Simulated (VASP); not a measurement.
Write the native input for VASP 6.6.1 that does the following.

```yaml
Task: single point
Functional: PBEsol
Potentials_or_basis: VASP PAW PBE potentials, release 64 (Ti_sv)
Cutoff: 520 eV
k_mesh: 22 × 22 × 22
Occupations: gaussian, width 0.15 eV
Spin: collinear spin
Starting_moments: "[0.625] μB"
Fixed_moment: 0.625 μB
Dipole_correction: no
Further_INCAR_settings: ALGO = Normal; EDIFF = 1e-06; NBANDS = 16
```

The structure of Ti lies in POSCAR:

```
Ti
1.0
   -1.6961562523      1.6961562523      1.6961562523
    1.6961562523     -1.6961562523      1.6961562523
    1.6961562523      1.6961562523     -1.6961562523
Ti
1
Direct
    0.0000000000      0.0000000000      0.0000000000
```

This isn't the form of Ti at room conditions, which is hcp.

One way to write it, as run:

INCAR

```
SYSTEM = Ti
  PREC = Accurate
  ENCUT = 520
  EDIFF = 1E-6
  ISMEAR = 0
  SIGMA = 0.15
  LREAL = .FALSE.
  LASPH = .TRUE.
  NELM = 150
  ALGO = Normal
  ISIF = 2
  LWAVE = .FALSE.
  LCHARG = .FALSE.
  ISPIN = 2
  MAGMOM = 0.625
  LORBIT = 11
  NUPDOWN = 0.625
  LMAXMIX = 4
  GGA = PS
  NBANDS = 16
```

KPOINTS

```
regular mesh
0
G
  22 22 22
  0 0 0
```

Potentials or basis: VASP PAW PBE potentials, release 64 (Ti_sv).

Run with:

```console
$ cat potpaw_PBE.64/Ti_sv/POTCAR > POTCAR
$ mpirun -np 1 vasp_std > vasp.out
```

Results of the run:

```
Pressure                                              : -13.4 GPa
Net moment                                            : 0.62 μB per cell
Site moments                                          : Ti +0.43 μB
Valence electrons inside the program's atomic spheres : Ti 10.14
```

Caveat: the cell stands under tension; the PAW data sets were made with another functional, which shifts forces and pressure a little; the total moment is fixed, so each spin has its own Fermi level and the state may be an excited one.

It took 2.5 min on 1 thread of Intel(R) Xeon(R) Platinum 8259CL CPU @ 2.50GHz (Skylake/Cascade Lake) (shared host), peak memory 0.26 GiB.
